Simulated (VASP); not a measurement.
A run of VASP 6.6.1 is set up as follows.

The input POSCAR:

```
Ga2O3
1.0
    2.5289754500      1.4601046700      4.5413080100
   -2.5289754450      1.4601046700      4.5413080050
    0.0000000000     -2.9202092900      4.5413080200
Ga O
4 6
Direct
    0.8558413500      0.8558413500      0.8558413500
    0.6441586500      0.6441586500      0.6441586500
    0.1441586500      0.1441586500      0.1441586500
    0.3558413500      0.3558413500      0.3558413500
    0.7500000000      0.4469003100      0.0530996900
    0.4469003100      0.0530996900      0.7500000000
    0.0530996900      0.7500000000      0.4469003100
    0.2500000000      0.5530996900      0.9469003100
    0.9469003100      0.2500000000      0.5530996900
    0.5530996900      0.9469003100      0.2500000000
```

Contents of INCAR.step1:

```
PREC     = Accurate       # precision mode
ENCUT    = 520            # plane-wave cutoff, eV
ISMEAR   = -1             # smearing method
SIGMA    = 0.01           # smearing width, eV
LREAL    = F              # projectors in reciprocal space
LASPH    = T              # aspherical terms in the spheres
NELM     = 100            # most SCF steps
NBANDS   = 55             # bands
ISYM     = 0            
GGA      = PE             # functional
ALGO     = Normal         # electronic algorithm
EDIFF    = 1E-4           # SCF threshold, eV
LWAVE    = T              # write WAVECAR
LCHARG   = F              # write CHGCAR
```

INCAR.step2

```
PREC     = Accurate       # precision mode
ENCUT    = 520            # plane-wave cutoff, eV
EDIFF    = 1E-6           # SCF threshold, eV
ISMEAR   = -1             # smearing method
SIGMA    = 0.01           # smearing width, eV
LREAL    = F              # projectors in reciprocal space
LASPH    = T              # aspherical terms in the spheres
NELM     = 100            # most SCF steps
ALGO     = Normal         # electronic algorithm
ISIF     = 2              # what is computed and relaxed
LWAVE    = F              # write WAVECAR
LCHARG   = F              # write CHGCAR
METAGGA  = R2SCAN         # meta-GGA
LMIXTAU  = T            
NBANDS   = 55             # bands
ISYM     = 0            
ISTART   = 1
```

The input KPOINTS:

```
Automatic mesh
0
Gamma
  1 2 2
  0.25 0.25 0.25
```

Potentials or basis: VASP PAW PBE potentials, release 64 (Ga_d, O).

Launch:

```bash
$ cat potpaw_PBE.64/Ga_d/POTCAR potpaw_PBE.64/O/POTCAR > POTCAR
$ cp INCAR.step1 INCAR
$ mpirun -np 1 vasp_std > vasp.out
$ cp INCAR.step2 INCAR
$ mpirun -np 1 vasp_std > vasp.out
```

Question: Predict the band gap on the k mesh.

Answer: 4.22 eV.

Question: Estimate the pressure.

Answer: -7.6 GPa.

Forces in eV/Å, atoms in the order of the input:
```
Ga  -0.002  0.002 -0.088
Ga   0.000  0.002  0.088
Ga   0.002 -0.002  0.088
Ga   0.000 -0.002 -0.088
O   -0.008  0.014  0.000
O    0.001 -0.003 -0.001
O    0.003 -0.002  0.001
O    0.008 -0.014  0.000
O   -0.002  0.002 -0.001
O   -0.001  0.003  0.001
```

Caveat: the k points lie up to 0.58 Å⁻¹ apart; the PAW data sets were made with another functional, which shifts forces and pressure a little; a shifted mesh leaves out Γ, where band edges can lie. A k mesh can miss the band edges.

The r2SCAN single point behind this (10 atoms in its input) took 2.6 min of wall time on one MPI rank of Intel Xeon 6975P-C (Granite Rapids). The host was shared, so the time is rough.
